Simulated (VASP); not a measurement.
# CoH3 (Pm-3m) in VASP: further runs

CoH3 is run at these levels: PBE; tasks: single point, relaxation of cell and atoms.

Program: VASP 6.6.1. These are calculated values, not measurements. Logs are shortened: lines on timing, memory, paths and dates and some standing lists are left out, and cuts for length are marked.

## Step 1: The cell of the first run

The structure is cubic, space group Pm-3m (No. 221). The conventional cell has a = 2.611 Å, b = 2.611 Å, c = 2.611 Å, α = 90.00°, β = 90.00°, γ = 90.00°. Within 2.5 Å of Co (site symmetry m-3m) lie 12 H at 1.85 Å. Within 2.5 Å of H (site symmetry 4/mmm) lie 4 Co at 1.85 Å and 8 H at 1.85 Å.

## Step 2: Single point, PBE, collinear spin, ferromagnetic start

INCAR

```
ALGO = Normal
EDIFF = 1E-6
ENCUT = 520
GGA = PE
ISIF = 2
ISMEAR = 0
ISPIN = 2
LASPH = True
LCHARG = False
LMAXMIX = 4
LORBIT = 11
LREAL = False
LWAVE = False
MAGMOM = 3 0 0 0
NBANDS = 18
NELM = 150
PREC = Accurate
SIGMA = 0.1
```

KPOINTS

```
k-points
0
Gamma
  8 8 8
```

POSCAR

```
CoH3
1.0
    2.6113350000      0.0000000000      0.0000000000
    0.0000000000      2.6113350000      0.0000000000
    0.0000000000      0.0000000000      2.6113350000
Co H
1 3
Direct
    0.0000000000      0.0000000000      0.0000000000
    0.0000000000      0.5000000000      0.5000000000
    0.5000000000      0.0000000000      0.5000000000
    0.5000000000      0.5000000000      0.0000000000
```

Potentials or basis: VASP PAW PBE potentials, release 64 (Co, H).

On the command line:

```sh
$ cat potpaw_PBE.64/Co/POTCAR potpaw_PBE.64/H/POTCAR > POTCAR
$ mpirun -np 1 vasp_std > vasp.out
```

OUTCAR:

```text
EDIFF = 1E-6
   ENCUT = 520
   GGA = PE
   ISIF = 2
   ISMEAR = 0
   ISPIN = 2
   LASPH = True
   LORBIT = 11
   LREAL = False
   NELM = 150
   PREC = Accurate

 ion  position               nearest neighbor table
   1  0.000  0.000  0.000-   2 1.85   3 1.85   4 1.85   2 1.85   3 1.85   2 1.85   4 1.85   2 1.85
                             3 1.85   4 1.85   3 1.85   4 1.85
   2  0.000  0.500  0.500-   1 1.85   1 1.85   1 1.85   1 1.85
   3  0.500  0.000  0.500-   1 1.85   1 1.85   1 1.85   1 1.85
   4  0.500  0.500  0.000-   1 1.85   1 1.85   1 1.85   1 1.85

  LATTYP: Found a simple cubic cell.
 ALAT       =     2.6113350000

  Lattice vectors:

 A1 = (   2.6113350000,   0.0000000000,   0.0000000000)
 A2 = (   0.0000000000,   2.6113350000,   0.0000000000)
 A3 = (   0.0000000000,   0.0000000000,   2.6113350000)

Analysis of symmetry for initial positions (statically):
=====================================================================
 Subroutine PRICEL returns:
 Original cell was already a primitive cell.

 Routine SETGRP: Setting up the symmetry group for a
 simple cubic supercell.

 Subroutine GETGRP returns: Found 48 space group operations
 (whereof 48 operations were pure point group operations)
 out of a pool of 48 trial point group operations.

The static configuration has the point symmetry O_h .

Analysis of symmetry for dynamics (positions and initial velocities):
=====================================================================
 Subroutine PRICEL returns:
 Original cell was already a primitive cell.

 Routine SETGRP: Setting up the symmetry group for a
 simple cubic supercell.

 Subroutine GETGRP returns: Found 48 space group operations
 (whereof 48 operations were pure point group operations)
 out of a pool of 48 trial point group operations.

The dynamic configuration has the point symmetry O_h .

Analysis of structural, dynamic, and magnetic symmetry:
=====================================================================
 Subroutine PRICEL returns:
 Original cell was already a primitive cell.

 Routine SETGRP: Setting up the symmetry group for a
 simple cubic supercell.

 Subroutine GETGRP returns: Found 48 space group operations
 (whereof 48 operations were pure point group operations)
[... 130 lines left out ...]
   LORBIT       =     11    0 simple, 1 ext, 2 COOP (PROOUT), +10 PAW based schemes
   GGA     = PE    functional components
   LHFCALC =     F    Hartree Fock is set to
   AEXX    =    0.0000 exact exchange contribution
   IVDW    =     0    specifies the selected vdW correction
   LEPSILON=     F    determine dielectric tensor
   LRPA    =     F    only Hartree local field effects (RPA)
 spin polarized calculation
 Gauss-broadening in eV      SIGMA  =   0.10
  energy-cutoff  :      520.00
  volume of cell :       17.81
 maximum number of plane-waves:       500
 NGX is ok and might be reduce to    20
   NGX =  9   NGY =  9   NGZ =  9

 number of electron      11.9999996 magnetization       0.0468086

 number of electron      11.9999996 magnetization      -0.0013890

 Free energy of the ion-electron system (eV)
  ---------------------------------------------------
  ext. energy  EPLUGINS =         0.00000000
  ---------------------------------------------------
  free energy    TOTEN  =       -16.18819987 eV

  energy without entropy =      -16.18127316  energy(sigma->0) =      -16.18473652

 E-fermi :   8.3152     XC(G=0): -12.7703

 val. band max:        8.3025503231   @ k =   0.5000   0.3750   0.1250
 cond. band min:       8.3269379055   @ k =   0.5000   0.3750   0.2500
 fundamental gap:      0.0243875824
 Fermi energy:         8.3152104898

 spin component 1

 k-point     1 :       0.0000    0.0000    0.0000
  band No.  band energies     occupation
      1      -5.9279      1.00000
      2       3.6213      1.00000
      3       3.6213      1.00000
      4       7.4000      1.00000
      5       7.4000      1.00000
      6       7.4000      1.00000
[... 493 lines left out ...]
     17      41.7410      0.00000
     18      42.5252      0.00000

 [... further k-points ...]

 spin component 2

 k-point     1 :       0.0000    0.0000    0.0000
  band No.  band energies     occupation
      1      -5.9278      1.00000
      2       3.6203      1.00000
      3       3.6203      1.00000
      4       7.3995      1.00000
      5       7.3995      1.00000
      6       7.3995      1.00000
[... 493 lines left out ...]
     17      41.7409      0.00000
     18      42.5251      0.00000

 [... further k-points ...]

------------------------ aborting loop because EDIFF is reached ----------------------------------------

  FORCE on cell =-STRESS in cart. coord.  units (eV):
  Direction    XX          YY          ZZ          XY          YZ          ZX
  --------------------------------------------------------------------------------------
  -------------------------------------------------------------------------------------
  Total        0.0073322      0.0073322      0.0073322      0.0000000     -0.0000000     -0.0000000
  in kB        0.6597183      0.6597183      0.6597183      0.0000000     -0.0000000     -0.0000000
  external PRESSURE =       0.6597183 kB  Pullay stress =       0.0000000 kB

 VOLUME and BASIS-vectors are now :
 -----------------------------------------------------------------------------
  energy-cutoff  :      520.00
  volume of cell :       17.81
      direct lattice vectors                 reciprocal lattice vectors
     2.611335000  0.000000000  0.000000000     0.382945888  0.000000000  0.000000000
     0.000000000  2.611335000  0.000000000     0.000000000  0.382945888  0.000000000
     0.000000000  0.000000000  2.611335000     0.000000000  0.000000000  0.382945888

 POSITION                                       TOTAL-FORCE (eV/Angst)
 -----------------------------------------------------------------------------------
      0.00000      0.00000      0.00000         0.000000      0.000000      0.000000
      0.00000      1.30567      1.30567         0.000000      0.000000      0.000000
      1.30567      0.00000      1.30567         0.000000      0.000000      0.000000
      1.30567      1.30567      0.00000         0.000000      0.000000      0.000000
 -----------------------------------------------------------------------------------
    total drift:                               -0.000000      0.000000     -0.000000

  FREE ENERGIE OF THE ION-ELECTRON SYSTEM (eV)
  ---------------------------------------------------
  free  energy   TOTEN  =       -16.1881998734 eV

  energy  without entropy=      -16.1812731586  energy(sigma->0) =      -16.18473652

 total charge

# of ion       s       p       d       tot
------------------------------------------
    1        0.405   0.593   7.522   8.521
    2        0.476   0.030   0.000   0.506
    3        0.476   0.030   0.000   0.506
    4        0.476   0.030   0.000   0.506
--------------------------------------------------
tot          1.834   0.683   7.522  10.039

 magnetization (x)

# of ion       s       p       d       tot
------------------------------------------
    1        0.000  -0.000  -0.001  -0.001
    2        0.000   0.000   0.000   0.000
    3        0.000   0.000   0.000   0.000
    4        0.000   0.000   0.000   0.000
--------------------------------------------------
tot          0.000   0.000  -0.001  -0.001
```

OSZICAR:

```text
N       E                     dE             d eps       ncg     rms          rms(c)
DAV:   1     0.391330104242E+02    0.39133E+02   -0.48934E+03  2632   0.734E+02
DAV:   2    -0.148994332071E+02   -0.54032E+02   -0.47724E+02  2776   0.161E+02
DAV:   3    -0.172115004656E+02   -0.23121E+01   -0.22594E+01  3006   0.345E+01
DAV:   4    -0.172309621539E+02   -0.19462E-01   -0.19442E-01  2880   0.286E+00
DAV:   5    -0.172313066300E+02   -0.34448E-03   -0.34444E-03  3196   0.384E-01    0.171E+01
DAV:   6    -0.178092672223E+02   -0.57796E+00   -0.30230E+01  3210   0.571E+01    0.111E+01
DAV:   7    -0.161857635566E+02    0.16235E+01   -0.13756E+01  3110   0.348E+01    0.360E+00
DAV:   8    -0.161878276604E+02   -0.20641E-02   -0.31797E-01  3114   0.358E+00    0.138E+00
DAV:   9    -0.161881850177E+02   -0.35736E-03   -0.12943E-02  3248   0.675E-01    0.616E-01
DAV:  10    -0.161880826483E+02    0.10237E-03   -0.27040E-03  3472   0.355E-01    0.112E-01
DAV:  11    -0.161881872177E+02   -0.10457E-03   -0.18515E-04  3098   0.115E-01    0.645E-02
DAV:  12    -0.161881989424E+02   -0.11725E-04   -0.52056E-05  3212   0.648E-02    0.179E-02
DAV:  13    -0.161881998734E+02   -0.93099E-06   -0.68867E-06  3092   0.167E-02
   1 F= -.16188200E+02 E0= -.16184737E+02  d E =-.692671E-02  mag=    -0.0005
```

It took 19 s on 1 thread of AMD EPYC 7R43 (Zen 3), shared host; peak memory 0.1 GiB.

What came out:

- Free energy: -16.1882 eV
- Pressure: 0.1 GPa
- Band gap on the k mesh: zero (filled and empty bands overlap)
- Net moment: 0.00 μB per cell
- Valence electrons inside the program's atomic spheres: Co 8.52; H 0.51

Levels at points of the mesh, in eV from the Fermi level:
Spin up:
| k point | band 3 | band 4 | band 5 | band 6 | band 7 | band 8 | band 9 | band 10 |
| --- | --- | --- | --- | --- | --- | --- | --- | --- |
| (0.00, 0.00, 0.00) | -4.69 | -0.92 | -0.92 | -0.92 | 5.84 | 5.84 | 10.38 | 10.38 |
| (0.50, 0.00, 0.00) | -3.24 | -1.94 | -1.94 | -0.83 | 0.37 | 3.56 | 14.68 | 16.52 |
| (0.50, 0.50, 0.00) | -4.94 | -3.43 | -1.70 | -1.70 | -0.32 | 3.11 | 5.12 | 15.82 |
| (0.50, 0.50, 0.50) | -6.36 | -0.26 | -0.26 | 4.16 | 4.16 | 4.16 | 5.03 | 5.03 |
Spin down:
```
           k point  band 2  band 3  band 4  band 5  band 6  band 7  band 8  band 9  band 10  band 11
(0.00, 0.00, 0.00)   -4.69   -4.69   -0.92   -0.92   -0.92    5.84    5.84   10.38    10.38    10.38
(0.50, 0.00, 0.00)   -8.70   -3.24   -1.94   -1.94   -0.83    0.37    3.56   14.68    16.52    16.52
(0.50, 0.50, 0.00)   -4.94   -4.94   -3.43   -1.70   -1.70   -0.32    3.11    5.12    15.82    15.82
(0.50, 0.50, 0.50)   -6.36   -6.36   -0.27   -0.27    4.16    4.16    4.16    5.03     5.03     5.03
```

Caveat: the moments typed at the start vanished in this run.

## Step 3: Single point, PBE

INCAR

```
  PREC = Accurate
  ENCUT = 520
  EDIFF = 1E-6
  ISMEAR = 0
  SIGMA = 0.1
  LREAL = F
  LASPH = T
  NELM = 60
  ALGO = Normal
  ISIF = 2
  LWAVE = F
  LCHARG = F
  GGA = PE
  NBANDS = 14
```

KPOINTS

```
regular mesh
0
Gamma
  18 18 18
```

POSCAR

```
CoH3
1.0
    2.6126434766      0.0000000000      0.0000000000
    0.0000000000      2.6126434766      0.0000000000
    0.0000000000      0.0000000000      2.6126434766
Co H
1 3
Direct
    0.0000000000      0.0000000000      0.0000000000
    0.0000000000      0.5000000000      0.5000000000
    0.5000000000      0.0000000000      0.5000000000
    0.5000000000      0.5000000000      0.0000000000
```

Potentials or basis: VASP PAW PBE potentials, release 64 (Co, H).

On the command line:

```sh
$ cat potpaw_PBE.64/Co/POTCAR potpaw_PBE.64/H/POTCAR > POTCAR
$ mpirun -np 1 vasp_std > vasp.out
```

It took 41 s on 1 thread of AMD EPYC 7R43 (Zen 3), shared host; peak memory 0.13 GiB.

It converged, with:

| Quantity | Value |
| --- | --- |
| Free energy | -16.1979 eV |
| Pressure | -0.5 GPa |
| Band gap on the k mesh | zero (bands 6 and 7 overlap by 4.48 eV) |

Levels at points of the mesh, in eV from the Fermi level:
```
           k point  band 4  band 5  band 6  band 7  band 8  band 9
(0.00, 0.00, 0.00)   -0.89   -0.89   -0.89    5.86    5.86   10.40
(0.50, 0.00, 0.00)   -1.92   -1.92   -0.81    0.39    3.58   14.68
(0.50, 0.50, 0.00)   -3.41   -1.68   -1.68   -0.30    3.13    5.13
(0.50, 0.50, 0.50)   -0.25   -0.25    4.18    4.18    4.18    5.05
```

Caveat: the run has no spin polarisation.

## Step 4: Relaxation of cell and atoms, PBE

INCAR

```
SYSTEM = CoH3
PREC = Accurate
ENCUT = 600
EDIFF = 1E-7
ISMEAR = 0
SIGMA = 0.1
LREAL = .FALSE.
LASPH = .TRUE.
NELM = 100
ALGO = Normal
ISIF = 3
LWAVE = .FALSE.
LCHARG = .FALSE.
GGA = PE
IBRION = 2
NSW = 100
EDIFFG = -0.01
```

KPOINTS

```
Automatic mesh
0
G
  18 18 18
  0 0 0
```

POSCAR

```
CoH3
1.0
    2.6113350000      0.0000000000      0.0000000000
    0.0000000000      2.6113350000      0.0000000000
    0.0000000000      0.0000000000      2.6113350000
Co H
1 3
Direct
    0.0000000000      0.0000000000      0.0000000000
    0.0000000000      0.5000000000      0.5000000000
    0.5000000000      0.0000000000      0.5000000000
    0.5000000000      0.5000000000      0.0000000000
```

Potentials or basis: VASP PAW PBE potentials, release 64 (Co, H).

On the command line:

```sh
$ cat potpaw_PBE.64/Co/POTCAR potpaw_PBE.64/H/POTCAR > POTCAR
$ mpirun -np 1 vasp_std > vasp.out
```

OUTCAR:

```text
SYSTEM = CoH3
   PREC = Accurate
   ENCUT = 600
   EDIFF = 1E-7
   ISMEAR = 0
   LREAL = .FALSE.
   LASPH = .TRUE.
   NELM = 100
   ISIF = 3
   GGA = PE
   IBRION = 2
   NSW = 100
   EDIFFG = -0.01

 ion  position               nearest neighbor table
   1  0.000  0.000  0.000-   2 1.85   3 1.85   4 1.85   2 1.85   3 1.85   2 1.85   4 1.85   2 1.85
                             3 1.85   4 1.85   3 1.85   4 1.85
   2  0.000  0.500  0.500-   1 1.85   1 1.85   1 1.85   1 1.85
   3  0.500  0.000  0.500-   1 1.85   1 1.85   1 1.85   1 1.85
   4  0.500  0.500  0.000-   1 1.85   1 1.85   1 1.85   1 1.85

  LATTYP: Found a simple cubic cell.
 ALAT       =     2.6113350000

  Lattice vectors:

 A1 = (   2.6113350000,   0.0000000000,   0.0000000000)
 A2 = (   0.0000000000,   2.6113350000,   0.0000000000)
 A3 = (   0.0000000000,   0.0000000000,   2.6113350000)

Analysis of symmetry for initial positions (statically):
=====================================================================
 Subroutine PRICEL returns:
 Original cell was already a primitive cell.

[... 189 lines left out ...]
      6       7.3934      2.00000
      7      14.1561      0.00000
      8      14.1561      0.00000
      9      18.6920      0.00000
     10      18.6920      0.00000
[... 287 lines left out ...]
 k-point    24 :       0.3333    0.1111    0.0000
  band No.  band energies     occupation
      1      -3.3476      2.00000
      2       2.1676      2.00000
      3       4.6238      2.00000
      4       6.3667      2.00000
      5       6.6227      2.00000
      6       7.3399      2.00000
      7       9.1608      0.00000
      8      12.3594      0.00000
      9      18.9985      0.00000
     10      22.3838      0.00000

 [... further k-points ...]

------------------------ aborting loop because EDIFF is reached ----------------------------------------

  FORCE on cell =-STRESS in cart. coord.  units (eV):
  Direction    XX          YY          ZZ          XY          YZ          ZX
  --------------------------------------------------------------------------------------
  -------------------------------------------------------------------------------------
  Total        0.0011080      0.0011080      0.0011080     -0.0000000      0.0000000     -0.0000000
  in kB        0.0996967      0.0996967      0.0996967     -0.0000000      0.0000000     -0.0000000
  external PRESSURE =       0.0996967 kB  Pullay stress =       0.0000000 kB

 VOLUME and BASIS-vectors are now :
 -----------------------------------------------------------------------------
  energy-cutoff  :      600.00
  volume of cell :       17.81
      direct lattice vectors                 reciprocal lattice vectors
     2.611335000  0.000000000  0.000000000     0.382945888  0.000000000  0.000000000
     0.000000000  2.611335000  0.000000000     0.000000000  0.382945888  0.000000000
     0.000000000  0.000000000  2.611335000     0.000000000  0.000000000  0.382945888

 POSITION                                       TOTAL-FORCE (eV/Angst)
 -----------------------------------------------------------------------------------
      0.00000      0.00000      0.00000         0.000000      0.000000      0.000000
      0.00000      1.30567      1.30567         0.000000      0.000000      0.000000
      1.30567      0.00000      1.30567         0.000000      0.000000      0.000000
      1.30567      1.30567      0.00000         0.000000      0.000000      0.000000
 -----------------------------------------------------------------------------------
    total drift:                                0.000000      0.000000      0.000000

  FREE ENERGIE OF THE ION-ELECTRON SYSTEM (eV)
  ---------------------------------------------------
  free  energy   TOTEN  =       -16.1993036236 eV

  energy  without entropy=      -16.1956353348  energy(sigma->0) =      -16.19746948

 reached required accuracy - stopping structural energy minimisation
```

It took 48 s on 1 thread of AMD EPYC 7R43 (Zen 3), shared host; peak memory 0.15 GiB.

What came out:

- Free energy: -16.1993 eV
- Pressure after relaxing: 0.0 GPa
- Band gap on the k mesh: zero (bands 6 and 7 overlap by 4.49 eV)

Final structure:
```cif
data_structure
_symmetry_space_group_name_H-M 'P 1'
_symmetry_Int_Tables_number 1
_cell_length_a 2.6113
_cell_length_b 2.6113
_cell_length_c 2.6113
_cell_angle_alpha 90.000
_cell_angle_beta 90.000
_cell_angle_gamma 90.000
_cell_volume 17.81
loop_
_atom_site_label
_atom_site_type_symbol
_atom_site_fract_x
_atom_site_fract_y
_atom_site_fract_z
_atom_site_occupancy
Co1 Co 0.00000 0.00000 0.00000 1
H1 H 0.00000 0.50000 0.50000 1
H2 H 0.50000 0.00000 0.50000 1
H3 H 0.50000 0.50000 0.00000 1
```

Caveat: the relaxation stopped at its first step, so nothing moved; the run has no spin polarisation.

The gap in the log of VASP goes by the Fermi energy; the results here count the filled bands.